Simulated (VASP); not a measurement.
Set up this calculation in VASP 6.6.1, as the native input.

- Task: electric field gradients
- Functional: PBE
- Potentials or basis: VASP PAW PBE potentials, release 64 (Sn_d)
- Cutoff: 520 eV
- k mesh: 9 × 9 × 9
- Occupations: fermi-dirac, width 0.05 eV
- Spin: no spin polarisation
- Dipole correction: no
- Further INCAR settings: ALGO = Normal; EDIFF = 1e-08; NBANDS = 21

The structure of Sn lies in POSCAR:

```
Sn
1.0
    0.0000000000      3.2942374582      3.2942374582
    3.2942374582      0.0000000000      3.2942374582
    3.2942374582      3.2942374582      0.0000000000
Sn
2
Direct
    0.0000000000      0.0000000000      0.0000000000
    0.2500000000      0.2500000000      0.2500000000
```

This cell differs from its parent crystal: volume scaled by 0.97.

One way to write it, as run:

INCAR

```
PREC = Accurate
ENCUT = 520
EDIFF = 1E-8
ISMEAR = -1
SIGMA = 0.05
LREAL = F
LASPH = T
NELM = 60
ALGO = Normal
ISIF = 2
LWAVE = F
LCHARG = F
GGA = PE
LEFG = T
NBANDS = 21
```

KPOINTS

```
regular mesh
0
Gamma
  9 9 9
```

Potentials or basis: VASP PAW PBE potentials, release 64 (Sn_d).

Command:

```console
$ cat potpaw_PBE.64/Sn_d/POTCAR > POTCAR
$ mpirun -np 1 vasp_std > vasp.out
```

It gave:

```
Pressure               : 1.1 GPa
Band gap on the k mesh : zero (band 14 reaches 5.26 eV, above the bottom of band 15 at 5.10 eV)
```

Caveat: without QUAD_EFG the Cq values of the log hold for a quadrupole moment of 1 mb, not for the nuclei; spin-orbit coupling is left out, which moves the levels of the heavy elements.

Wall time 22 s on 1 thread of Intel(R) Xeon(R) 6975P-C (Granite Rapids), on a shared host, peak memory 0.22 GiB.
